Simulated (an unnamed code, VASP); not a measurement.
One calculation of RbCl, two programs

Contents of INCAR:

```
SYSTEM = RbCl
PREC = Accurate
ENCUT = 400
EDIFF = 1E-8
ISMEAR = -1
SIGMA = 0.02
LREAL = .False.
LASPH = .True.
NELM = 120
ALGO = Normal
ISIF = 2
LWAVE = .False.
LCHARG = .False.
GGA = PS
LEFG = .True.
NBANDS = 15
GGA_COMPAT = .False.
```

The input KPOINTS:

```
regular mesh
0
Gamma
  8 8 8
  0 0 0
```

The input POSCAR:

```
RbCl
1.0
    0.0000000000      3.3522479449      3.3522479449
    3.3522479449      0.0000000000      3.3522479449
    3.3522479449      3.3522479449      0.0000000000
Rb Cl
1 1
Direct
    0.0000000000      0.0000000000      0.0000000000
    0.5000000000      0.5000000000      0.5000000000
```

Input for the unnamed code:

```yaml
crystal:
  lattice:
    - [0.0, 3.3522479449, 3.3522479449]
    - [3.3522479449, 0.0, 3.3522479449]
    - [3.3522479449, 3.3522479449, 0.0]
  atoms:
    - { symbol: Rb, position: [0.0, 0.0, 0.0] }
    - { symbol: Cl, position: [0.5, 0.5, 0.5] }
kpoints:
  mp_grid: { grid: [8, 8, 8] }
scf:
  occupations: { method: fermi_dirac, width: 0.02 }
hamiltonian:
  xc: pbesol
  pseudopotentials: { kind: paw }
output:
  forces: true
  stress: true
  eigenvalues: true
  efg: { contact_densities: true }
```

Change from the starting cell: volume scaled by 1.04, PAW files.

Alike in both runs: task electric field gradients; functional PBEsol; k mesh 8 × 8 × 8; occupations fermi-dirac, width 0.02 eV; no spin polarisation.

```csv
,VASP,unnamed code
version,VASP 6.6.1,unnamed code
potentials or method,"VASP PAW PBE potentials, release 64 (Rb_sv, Cl)","PAW with the unnamed code's default frozen-core files, scalar-relativistic"
plane-wave cutoff (eV),400,420
valence electrons in the cell,16,16
```

```tsv
	VASP	unnamed code	unnamed code less VASP
gap on the k mesh at the Fermi level (eV)	4.69	4.69	+0.003
pressure (GPa)	-1.0	-1.0	-0.01
```

VASP's potentials were made for PBE, not for PBEsol. The functional is the same, so the differences come from potentials, cutoffs and numerics.

Run times:

- unnamed code: 1.6 s of wall time on 1 thread of an Intel Xeon Platinum 8581C (Emerald Rapids), started by `dft run input.yaml --threads 1 --pin off --max-ram 2048MiB --backend cpu --events-out ev --progress --plain --runs-dir out`.

Each run was timed once on a shared host, so it is rough. A time includes anything else that the run computed. The unnamed code was a development build. These times show the scale of the cost.
